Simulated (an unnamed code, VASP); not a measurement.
Two plane-wave programs on MgSe

```
Mg Se
1.0
     0.00000    2.96842    2.96842
     2.96842    0.00000    2.96842
     2.96842    2.96842    0.00000
Mg Se
1 1
Direct
  0.00000 0.00000 0.00000
  0.25000 0.25000 0.25000
```

Alike in both runs: functional PBEsol; k mesh 8 × 8 × 8; occupations gaussian, width 0.02 eV; no spin polarisation.

The unnamed code relaxed the structure, and its values are those at the end. VASP's run is a single point on that final structure, the one shown.

```csv
,VASP,unnamed code
version,VASP 6.6.1,unnamed code
potentials or method,"VASP PAW PBE potentials, release 64 (Mg, Se)","scalar-relativistic, plane waves, PAW"
plane-wave cutoff (eV),600,600
valence electrons in the cell,8,26
```

```csv
,VASP,unnamed code,unnamed code less VASP
gap on the k mesh at the Fermi level (eV),2.52,2.52,-0.003
least direct gap on the mesh (eV),2.52,2.52,-0.003
pressure (GPa),0.0,0.0,0.00
```

VASP's potentials were made for PBE, not for PBEsol, and the unnamed code warns of the same on its side. With one functional, cell and mesh, what is left measures potentials, basis and numerics. VASP's potentials hold 8 valence electrons a cell and the unnamed code's 26, so a difference there can come from the potentials and not from the codes.

How long it took:

|  | unnamed code | VASP |
| --- | --- | --- |
| wall time | 4.8 s | not given |
| run on | 4 threads | 1 core |
| processor | Intel Xeon 6975P-C (Granite Rapids) | Intel Xeon 8259CL |
| launch command | `dft run input.yaml --threads 4 --pin off --max-ram 10240MiB --backend cpu --events-out ev --progress --plain --runs-dir out` | `mpirun -np 1 vasp_std > vasp.out` |

Each run was timed once on a host shared with other jobs, which can slow it. The unnamed code's time covers its whole relaxation, of 4 steps. The unnamed code was a development build.
